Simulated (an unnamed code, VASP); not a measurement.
**TiC: VASP beside the unnamed code**

File POSCAR:

```
TiC
1.0
    0.0000000000      2.1593000000      2.1593000000
    2.1593000000      0.0000000000      2.1593000000
    2.1593000000      2.1593000000      0.0000000000
Ti C
1 1
Direct
    0.0000000000      0.0000000000      0.0000000000
    0.5000000000      0.5000000000      0.5000000000
```

The input INCAR.step1:

```
SYSTEM = TiC
PREC = Accurate ; ENCUT = 600
ISMEAR = -1 ; SIGMA = 0.1
LREAL = .FALSE. ; LASPH = .TRUE.
NELM = 80 ; GGA = PE
ALGO = Normal ; EDIFF = 1E-4
LWAVE = .TRUE. ; LCHARG = .FALSE.
```

File INCAR.step2:

```
SYSTEM = TiC
PREC = Accurate ; ENCUT = 600
EDIFF = 1E-7 ; ISMEAR = -1
SIGMA = 0.1 ; LREAL = .FALSE.
LASPH = .TRUE. ; NELM = 80
ALGO = Normal ; ISIF = 3
LWAVE = .FALSE. ; LCHARG = .FALSE.
METAGGA = R2SCAN ; LMIXTAU = .TRUE.
IBRION = 2 ; NSW = 80
EDIFFG = -0.01 ; ISTART = 1
```

File KPOINTS:

```
Automatic mesh
0
G
  13 13 13
  0 0 0
```

Input for the unnamed code:

```yaml
crystal:
  lattice:
    - [0.0, 2.1593, 2.1593]
    - [2.1593, 0.0, 2.1593]
    - [2.1593, 2.1593, 0.0]
  atoms:
    - { symbol: Ti, position: [0.0, 0.0, 0.0] }
    - { symbol: C, position: [0.5, 0.5, 0.5] }
  symmetry: { tolerance: 0.0003 }
hamiltonian:
  xc: r2scan
  pseudopotentials: { kind: paw, paw: { folder: soft_1 } }
basis:
  ecutwfc: 500
magnetization:
  spin_polarized: false
scf:
  occupations: { method: fermi_dirac, width: 0.1 }
kpoints:
  mp_grid: { grid: [13, 13, 13], shift: [0, 0, 0] }
output:
  forces: true
  stress: true
  eigenvalues: true
relax:
  max_steps: 60
  cell: {}
```

Alike in both runs: task relaxation of cell and atoms; functional r2SCAN; k mesh 13 × 13 × 13; occupations fermi-dirac, width 0.1 eV; no spin polarisation.

|  | VASP | unnamed code |
| --- | --- | --- |
| version | VASP 6.6.1 | unnamed code |
| potentials or method | VASP PAW PBE potentials, release 64 (Ti_sv, C) | PAW plane waves |
| plane-wave cutoff (eV) | 600 | 500 |
| valence electrons in the cell | 16 | 16 |

```csv
,VASP,unnamed code,unnamed code less VASP
"gap on the k mesh at the Fermi level, each at its own relaxed structure (eV)",none,none,-
relaxed volume (Å³/atom),10.17,10.14,-0.028
relaxed length of the cell vector where the two differ most in proportion (Å),3.064,3.061,-0.0029
```

VASP's potentials were made for PBE, not for r2SCAN. A gap of «none» marks a metal or a gap that the smearing closes.

Time and hardware:

|  | VASP | unnamed code |
| --- | --- | --- |
| wall time | not given | 7.4 s |
| run on | 1 core | 2 threads |
| processor | Intel Xeon 6975P-C (Granite Rapids) | Arm Neoverse V1 |
| launch command | `mpirun -np 1 vasp_std > vasp.out` | `dft run input.yaml --threads 2 --pin off --max-ram 5632MiB --backend cpu --events-out ev --progress --plain --runs-dir out` |

Each run was timed once on a shared host, so it is rough. The unnamed code's time covers its whole relaxation, of 4 steps. The unnamed code was a development build.
